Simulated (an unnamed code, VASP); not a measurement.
One calculation of CoCl3, two programs

The input INCAR:

```
SYSTEM = CoCl3
PREC = Accurate
ENCUT = 520
EDIFF = 1E-6
ISMEAR = 0
SIGMA = 0.05
LREAL = .FALSE.
LASPH = .TRUE.
NELM = 150
ALGO = Normal
ISIF = 2
LWAVE = .FALSE.
LCHARG = .TRUE.
ISPIN = 2
MAGMOM = 2.68 0 0 0
LORBIT = 11
LMAXMIX = 4
LDAU = .TRUE.
LDAUTYPE = 2
LDAUL = 2 -1
LDAUU = 3.3 0
LDAUJ = 0 0
LDAUPRINT = 1
GGA = PE
LELF = .TRUE.
LVHAR = .TRUE.
NBANDS = 27
```

The input KPOINTS:

```
Automatic mesh
0
G
  4 4 4
  0 0 0
```

POSCAR

```
CoCl3
1.0
    4.7790041477      0.0000000000      0.0000000000
    0.0000000000      4.7790041477      0.0000000000
    0.0000000000      0.0000000000      4.7790041477
Co Cl
1 3
Direct
    0.0000000000      0.0000000000      0.0000000000
    0.5000000000      0.0000000000      0.0000000000
    0.0000000000      0.0000000000      0.5000000000
    0.0000000000      0.5000000000      0.0000000000
```

Input for the unnamed code:

```yaml
crystal:
  lattice:
    - [4.7790041477, 0.0, 0.0]
    - [0.0, 4.7790041477, 0.0]
    - [0.0, 0.0, 4.7790041477]
  atoms:
    - { symbol: Co, position: [0.0, 0.0, 0.0], spin: 2.68 }
    - { symbol: Cl, position: [0.5, 0.0, 0.0] }
    - { symbol: Cl, position: [0.0, 0.0, 0.5] }
    - { symbol: Cl, position: [0.0, 0.5, 0.0] }
basis:
  ecutwfc: 420
  ecutrho_ratio: 4
kpoints:
  mp_grid: { grid: [4, 4, 4] }
hamiltonian:
  xc: pbe
  hubbard: { sites: [{ species: Co, l: d, u_eff: 3.3 }] }
scf:
  occupations: { method: gaussian, width: 0.05 }
  lower_state_search: "off"
output:
  forces: true
  stress: true
  eigenvalues: true
  populations: true
  hubbard: { sites: [{ species: Co, l: d }] }
magnetization:
  spin_polarized: true
checkpoint:
  read: start.run
  write: ck
  compress: false
  write_wavefunctions: false
  write_every: 100000
```

Alike in both runs: task single point; functional PBE; k mesh 4 × 4 × 4; occupations gaussian, width 0.05 eV; collinear spin; Hubbard terms Co d U = 3.3 eV.

|  | VASP | unnamed code |
| --- | --- | --- |
| version | VASP 6.6.1 | unnamed code |
| potentials or method | VASP PAW PBE potentials, release 64 (Co, Cl) | scalar-relativistic, plane waves, PAW |
| plane-wave cutoff (eV) | 520 | 420 |
| valence electrons in the cell | 30 | 38 |

|  | VASP | unnamed code | unnamed code less VASP |
| --- | --- | --- | --- |
| gap on the k mesh at the Fermi level (eV) | none | none | - |
| pressure (GPa) | -0.7 | 0.0 | +0.65 |
| net moment per atom (μB) | 0.91 | 0.60 | -0.318 |
| size of the moment on the site where the two differ most (μB) | 2.67 | 2.43 | -0.237 |

The net moments are unlike, so the other rows may belong to different states. Site moments also hang on the region over which each program counts them. The programs project onto different local orbitals, so the same U acts differently, and such runs can settle in different states. A gap of «none» marks a metal or a gap that the smearing closes. VASP's potentials hold 30 valence electrons a cell and the unnamed code's 38, so a difference there can come from the potentials and not from the codes. The unnamed code's warnings: filled band counts differ across k points.

Cost of the runs:

- unnamed code: 3.5 s of wall time on 2 threads of an Arm Neoverse V2, started by `dft run input.yaml --threads 2 --pin off --max-ram 2662MiB --backend cpu --events-out ev --progress --plain --runs-dir out`.

Each run was timed once on a shared host, so it is rough. A time includes anything else that the run computed. The unnamed code was a development build.
